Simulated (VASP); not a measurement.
# WSeS (v_ha.b) in VASP: single point with PBEsol+D3(BJ)

Aim: the single point of WSeS (v_ha.b) with PBEsol+D3(BJ).

Program: VASP 6.6.1. These are calculated values, not measurements. Logs are shortened: lines on timing, memory, paths and dates and some standing lists are left out, and cuts for length are marked.

## (1) The cell of the first run

The cell holds a slab with vacuum, 3 atoms: a = 3.117 Å, b = 3.117 Å, c = 24.520 Å, α = 90.00°, β = 90.00°, γ = 120.00°.

## (2) Single point, PBEsol+D3(BJ)

Contents of INCAR:

```
SYSTEM = WSeS
PREC     = Accurate       ! precision mode
ENCUT    = 400            ! plane-wave cutoff, eV
EDIFF    = 1E-6           ! SCF threshold, eV
ISMEAR   = 0              ! smearing method
SIGMA    = 0.04           ! smearing width, eV
LREAL    = .FALSE.        ! projectors in reciprocal space
LASPH    = .TRUE.         ! aspherical terms in the spheres
NELM     = 120            ! most SCF steps
ALGO     = Normal         ! electronic algorithm
ISIF     = 2              ! what is computed and relaxed
LWAVE    = .FALSE.        ! write WAVECAR
LCHARG   = .TRUE.         ! write CHGCAR
LDIPOL   = .TRUE.       
IDIPOL   = 3            
DIPOL    = 0.5 0.5 0.620
GGA      = PS             ! functional
IVDW     = 12             ! dispersion correction
LELF     = .TRUE.         ! ELF
LVHAR    = .TRUE.       
LVACPOTAV= .TRUE.       
NBANDS   = 20             ! bands
GGA_COMPAT= .FALSE.      
NELMDL   = -8
```

Contents of KPOINTS:

```
Automatic mesh
0
G
  12 12 1
  0 0 0
```

Contents of POSCAR:

```
WSeS
1.0
    3.1168882310      0.0000000000      0.0000000000
   -1.5584441155      2.6993043888      0.0000000000
    0.0000000000      0.0000000000     24.5200000000
S W Se
1 1 1
Direct
    0.0000000000      0.0000000000      0.5535283833
    0.3333333333      0.6666666667      0.6171103045
    0.0000000000      0.0000000000      0.6880191848
```

Potentials or basis: VASP PAW PBE potentials, release 64 (S, W_sv, Se).

Run with:

```
$ cat potpaw_PBE.64/S/POTCAR potpaw_PBE.64/W_sv/POTCAR potpaw_PBE.64/Se/POTCAR > POTCAR
$ mpirun -np 1 vasp_std > vasp.out
```

OUTCAR:

```text
SYSTEM = WSeS
   PREC = Accurate
   ENCUT = 400
   EDIFF = 1E-6
   ISMEAR = 0
   LREAL = .FALSE.
   LASPH = .TRUE.
   NELM = 120
   ISIF = 2
   GGA = PS
   IVDW = 12
   NELMDL = -8
 IVDW          = 12

 ion  position               nearest neighbor table
   1  0.000  0.000  0.554-   2 2.38   2 2.38   2 2.38
   2  0.333  0.667  0.617-   1 2.38   1 2.38   1 2.38   3 2.50   3 2.50   3 2.50
   3  0.000  0.000  0.688-   2 2.50   2 2.50   2 2.50

  LATTYP: Found a hexagonal cell.
 ALAT       =     3.1168882310
 C/A-ratio  =     7.8668204256

  Lattice vectors:

 A1 = (   3.1168882310,   0.0000000000,   0.0000000000)
 A2 = (  -1.5584441155,   2.6993043888,   0.0000000000)
 A3 = (   0.0000000000,   0.0000000000,  24.5200000000)

Analysis of symmetry for initial positions (statically):
=====================================================================
 Subroutine PRICEL returns:
 Original cell was already a primitive cell.

 Routine SETGRP: Setting up the symmetry group for a
 hexagonal supercell.

 Subroutine GETGRP returns: Found  6 space group operations
 (whereof  6 operations were pure point group operations)
 out of a pool of 24 trial point group operations.

The static configuration has the point symmetry C_3v.

Analysis of symmetry for dynamics (positions and initial velocities):
=====================================================================
 Subroutine PRICEL returns:
 Original cell was already a primitive cell.

 Routine SETGRP: Setting up the symmetry group for a
 hexagonal supercell.

 Subroutine GETGRP returns: Found  6 space group operations
 (whereof  6 operations were pure point group operations)
 out of a pool of 24 trial point group operations.

The dynamic configuration has the point symmetry C_3v.

 Subroutine INISYM returns: Found  6 space group operations
 (whereof  6 operations are pure point group operations),
 and found     1 'primitive' translations

----------------------------------------------------------------------------------------

                                     Primitive cell

  volume of cell :     206.2973

  direct lattice vectors                    reciprocal lattice vectors
     3.116888231  0.000000000  0.000000000     0.320832807  0.185232907  0.000000000
    -1.558444115  2.699304389  0.000000000     0.000000000  0.370465815  0.000000000
     0.000000000  0.000000000 24.520000000     0.000000000  0.000000000  0.040783034

  length of vectors
     3.116888231  3.116888231 24.520000000     0.370465815  0.370465815  0.040783034

  position of ions in fractional coordinates (direct lattice)
     0.000000000  0.000000000  0.553528383
     0.333333333  0.666666667  0.617110305
     0.000000000  0.000000000  0.688019185

  ion indices of the primitive-cell ions
   primitive index   ion index
                 1           1
                 2           2
                 3           3

----------------------------------------------------------------------------------------

 KPOINTS: Automatic mesh

Automatic generation of k-mesh.
 Grid dimensions read from file:
 generate k-points for:   12   12    1

 Generating k-lattice:

  Cartesian coordinates                     Fractional coordinates (reciprocal lattice)
     0.026736067  0.015436076  0.000000000     0.083333333  0.000000000  0.000000000
     0.000000000  0.030872151  0.000000000     0.000000000  0.083333333  0.000000000
     0.000000000  0.000000000  0.040783034     0.000000000  0.000000000  1.000000000

  Length of vectors
     0.030872151  0.030872151  0.040783034

  Shift w.r.t. Gamma in fractional coordinates (k-lattice)
     0.000000000  0.000000000  0.000000000

 Subroutine IBZKPT returns following result:
 ===========================================

 Found     19 irreducible k-points:

 Following reciprocal coordinates:
            Coordinates               Weight
  0.000000  0.000000  0.000000      1.000000
  0.083333  0.000000  0.000000      6.000000
  0.166667  0.000000  0.000000      6.000000
  0.250000 -0.000000  0.000000      6.000000
  0.333333 -0.000000  0.000000      6.000000
  0.416667 -0.000000  0.000000      6.000000
[... 11 lines left out ...]
  0.333333  0.250000  0.000000     12.000000
  0.333333  0.333333  0.000000      2.000000
   k-points           NKPTS =     19   k-points in BZ     NKDIM =     19   number of bands    NBANDS=     20
   number of dos      NEDOS =    301   number of ions     NIONS =      3
   total plane-waves  NPLWV =  64000
   dimension x,y,z NGX =    20 NGY =   20 NGZ =  160
   dimension x,y,z NGXF=    40 NGYF=   40 NGZF=  320
   ions per type =               1   1   1
   NGX,Y,Z   is equivalent  to a cutoff of  10.67, 10.67, 10.85 a.u.
   NGXF,Y,Z  is equivalent  to a cutoff of  21.33, 21.33, 21.70 a.u.
 SYSTEM =  WSeS
   PREC   = accura    normal or accurate (medium, high low for compatibility)
   ISTART =      0    job   : 0-new  1-cont  2-samecut
   ICHARG =      2    charge: 1-file 2-atom 10-const
   ISPIN  =      1    spin polarized calculation?
   LNONCOLLINEAR =      F non collinear calculations
   LSORBIT =      F    spin-orbit coupling
   LASPH  =      T    aspherical Exc in radial PAW
   ENCUT  =  400.0 eV  29.40 Ry    5.42 a.u.   5.08  5.08 39.99*2*pi/ulx,y,z
   NELM   =    120;   NELMIN=  2; NELMDL= -8     # of ELM steps
   EDIFF  = 0.1E-05   stopping-criterion for ELM
   LREAL  =      F    real-space projection
   EDIFFG = 0.1E-04   stopping-criterion for IOM
   NSW    =      0    number of steps for IOM
   IBRION =     -1    ionic relax: 0-MD 1-quasi-New 2-CG
   NFREE  =      0    steps in history (QN), initial steepest desc. (CG)
   ISIF   =      2    stress and relaxation
   ISYM   =      2    0-nonsym 1-usesym 2-fastsym
   POTIM  = 0.5000    time-step for ionic-motion
   TEBEG  =    0.0;   TEEND  =   0.0 temperature during run
   PSTRESS=    0.0 pullay stress
   NELECT =      26.0000    total number of electrons
   NUPDOWN=      -1.0000    fix difference up-down
   EMIN   =  10.00;   EMAX   =-10.00  energy-range for DOS
   EFERMI =   0.00;   METHOD = LEGACY
   ISMEAR =     0;   SIGMA  =   0.04  broadening in eV -4-tet -1-fermi 0-gaus
   EFERMI_NEDOS =   21; number of points for ismear=-14 and -15
   IALGO  =     38    algorithm
   IMIX   =      4    mixing-type and parameters
     AMIX     =   0.40;   BMIX     =  1.00
     AMIX_MAG =   1.60;   BMIX_MAG =  1.00
  volume/ion in A,a.u.               =      68.77       464.05
  Fermi-wavevector in a.u.,A,eV,Ry     =   0.820795  1.551078  9.166308  0.673705
  Thomas-Fermi vector in A             =   1.931841
   LORBIT       =      0    0 simple, 1 ext, 2 COOP (PROOUT), +10 PAW based schemes
   GGA     = PS    functional components
   LHFCALC =     F    Hartree Fock is set to
   AEXX    =    0.0000 exact exchange contribution
   IVDW    =    12    specifies the selected vdW correction
   LEPSILON=     F    determine dielectric tensor
   LRPA    =     F    only Hartree local field effects (RPA)
 non-spin polarized calculation
 Gauss-broadening in eV      SIGMA  =   0.04
  energy-cutoff  :      400.00
  volume of cell :      206.30
 maximum number of plane-waves:      3773
   NGX = 11   NGY = 11   NGZ = 79

 dipolmoment           0.000000      0.000000      0.000018 electrons x Angstroem

 number of electron      25.9999997 magnetization

 dipolmoment           0.000000      0.000000     -0.032829 electrons x Angstroem

 Free energy of the ion-electron system (eV)
  ---------------------------------------------------
  ext. energy  EPLUGINS =         0.00000000
  ---------------------------------------------------
  free energy    TOTEN  =       -24.12949933 eV

  energy without entropy =      -24.12949933  energy(sigma->0) =      -24.12949933

 E-fermi :  -1.8186     XC(G=0):  -3.3511

 val. band max:       -2.1638706068   @ k =   0.3333   0.3333   0.0000
 cond. band min:      -0.4739345138   @ k =   0.1667   0.1667   0.0000
 fundamental gap:      1.6899360930
 Fermi energy:        -1.8186187673

 k-point     1 :       0.0000    0.0000    0.0000
  band No.  band energies     occupation
      1     -75.9276      2.00000
      2     -40.2779      2.00000
      3     -39.9928      2.00000
      4     -39.9928      2.00000
      5     -17.3883      2.00000
      6     -15.8172      2.00000
[... 12 lines left out ...]
     19       3.1749      0.00000
     20       3.2101      0.00000

 k-point     2 :       0.0833    0.0000    0.0000
  band No.  band energies     occupation
      1     -75.9261      2.00000
      2     -40.2725      2.00000
      3     -40.0214      2.00000
      4     -39.9994      2.00000
      5     -17.2613      2.00000
      6     -15.7557      2.00000
[... 12 lines left out ...]
     19       3.3485      0.00000
     20       3.3935      0.00000

 k-point     3 :       0.1667    0.0000    0.0000
  band No.  band energies     occupation
      1     -75.9219      2.00000
      2     -40.2579      2.00000
      3     -40.0990      2.00000
      4     -40.0174      2.00000
      5     -16.8963      2.00000
      6     -15.5800      2.00000
[... 12 lines left out ...]
     19       3.7777      0.00000
     20       3.8356      0.00000

 k-point     4 :       0.2500   -0.0000    0.0000
  band No.  band energies     occupation
      1     -75.9162      2.00000
      2     -40.2380      2.00000
      3     -40.2033      2.00000
      4     -40.0418      2.00000
      5     -16.3426      2.00000
      6     -15.3182      2.00000
[... 12 lines left out ...]
     19       4.3977      0.00000
     20       4.5010      0.00000

 k-point     5 :       0.3333   -0.0000    0.0000
  band No.  band energies     occupation
      1     -75.9105      2.00000
      2     -40.3059      2.00000
      3     -40.2178      2.00000
      4     -40.0661      2.00000
      5     -15.6936      2.00000
      6     -15.0231      2.00000
[... 12 lines left out ...]
     19       4.7996      0.00000
     20       5.1686      0.00000

 k-point     6 :       0.4167   -0.0000    0.0000
  band No.  band energies     occupation
      1     -75.9063      2.00000
      2     -40.3799      2.00000
      3     -40.2031      2.00000
      4     -40.0839      2.00000
      5     -15.1208      2.00000
      6     -14.7738      2.00000
[... 12 lines left out ...]
     19       4.9926      0.00000
     20       5.3284      0.00000

 k-point     7 :       0.5000   -0.0000    0.0000
  band No.  band energies     occupation
      1     -75.9048      2.00000
      2     -40.4068      2.00000
      3     -40.1977      2.00000
      4     -40.0903      2.00000
      5     -14.8845      2.00000
      6     -14.6661      2.00000
[... 12 lines left out ...]
     19       5.2321      0.00000
     20       5.4537      0.00000
[... 162 lines left out ...]
 k-point    15 :       0.3333    0.1667    0.0000
  band No.  band energies     occupation
      1     -75.9048      2.00000
      2     -40.3551      2.00000
      3     -40.1977      2.00000
      4     -40.1444      2.00000
      5     -14.9229      2.00000
      6     -14.6571      2.00000
[... 12 lines left out ...]
     19       5.7429      0.00000
     20       6.3396      0.00000

 k-point    16 :       0.4167    0.1667    0.0000
  band No.  band energies     occupation
      1     -75.9035      2.00000
      2     -40.3729      2.00000
      3     -40.1931      2.00000
      4     -40.1557      2.00000
      5     -14.7211      2.00000
      6     -14.5481      2.00000
[... 12 lines left out ...]
     19       6.2633      0.00000
     20       6.8156      0.00000

 k-point    17 :       0.2500    0.2500    0.0000
  band No.  band energies     occupation
      1     -75.9048      2.00000
      2     -40.3305      2.00000
      3     -40.1977      2.00000
      4     -40.1698      2.00000
      5     -14.9356      2.00000
      6     -14.6536      2.00000
[... 12 lines left out ...]
     19       5.8124      0.00000
     20       6.1161      0.00000

 k-point    18 :       0.3333    0.2500    0.0000
  band No.  band energies     occupation
      1     -75.9027      2.00000
      2     -40.3352      2.00000
      3     -40.2117      2.00000
      4     -40.1904      2.00000
      5     -14.6290      2.00000
      6     -14.4738      2.00000
[... 12 lines left out ...]
     19       5.5854      0.00000
     20       6.7904      0.00000

 k-point    19 :       0.3333    0.3333    0.0000
  band No.  band energies     occupation
      1     -75.9019      2.00000
      2     -40.3010      2.00000
      3     -40.2633      2.00000
      4     -40.1877      2.00000
      5     -14.5315      2.00000
      6     -14.3871      2.00000
[... 12 lines left out ...]
     19       5.0454      0.00000
     20       7.0380      0.00000

------------------------ aborting loop because EDIFF is reached ----------------------------------------

 Edisp (eV)   -0.84970

 E8    (eV) :    -0.5833

  FORCE on cell =-STRESS in cart. coord.  units (eV):
  Direction    XX          YY          ZZ          XY          YZ          ZX
  --------------------------------------------------------------------------------------
  -------------------------------------------------------------------------------------
  Total       2.18063     2.18063     0.31180     0.00000     0.00000     0.00000
  in kB      16.93556    16.93556     2.42159     0.00000     0.00000     0.00000
  external pressure =       12.10 kB  Pullay stress =        0.00 kB

 VOLUME and BASIS-vectors are now :
 -----------------------------------------------------------------------------
  energy-cutoff  :      400.00
  volume of cell :      206.30
      direct lattice vectors                 reciprocal lattice vectors
     3.116888231  0.000000000  0.000000000     0.320832807  0.185232907  0.000000000
    -1.558444115  2.699304389  0.000000000     0.000000000  0.370465815  0.000000000
     0.000000000  0.000000000 24.520000000     0.000000000  0.000000000  0.040783034

 POSITION                                       TOTAL-FORCE (eV/Angst)
 -----------------------------------------------------------------------------------
      0.00000      0.00000     13.57252        -0.000000      0.000000     -0.134580
     -0.00000      1.79954     15.13154        -0.000000      0.000000      0.058053
      0.00000      0.00000     16.87023         0.000000     -0.000000      0.076528
 -----------------------------------------------------------------------------------
    total drift:                                0.000001     -0.000000      0.000290

  FREE ENERGIE OF THE ION-ELECTRON SYSTEM (eV)
  ---------------------------------------------------
  free  energy   TOTEN  =       -24.9791989415 eV

  energy  without entropy=      -24.9791989415  energy(sigma->0) =      -24.97919894

 vacuum level on the upper side and lower side of the slab         2.839         3.545
```

Wall time 42 s (1 thread of Intel Xeon 6975P-C (Granite Rapids), shared host); peak memory 0.27 GiB.

Results:

```yaml
Free_energy: -24.9792 eV
Largest_force: 0.135 eV/Å
Band_gap_on_the_k_mesh: 1.69 eV, indirect (least direct gap 2.26 eV)
Dispersion_energy_per_atom: -0.283 eV
```

Forces on the atoms (eV/Å):
```
S    0.000  0.000 -0.135
W    0.000  0.000  0.058
Se   0.000  0.000  0.077
```

Levels at points of the mesh, in eV from the valence-band top:
```
           k point  band 9  band 10  band 11  band 12  band 13  band 14  band 15  band 16  band 17  band 18
(0.00, 0.00, 0.00)   -2.50    -2.50    -0.95    -0.95    -0.48     3.28     3.28     3.58     3.58     4.53
(0.50, 0.00, 0.00)   -4.48    -3.15    -2.42    -1.02    -0.66     3.15     3.24     4.06     4.88     5.30
```

Caveat: the PAW data sets were made with another functional, which shifts forces and pressure a little; spin-orbit coupling is left out, which moves the levels of the heavy elements.
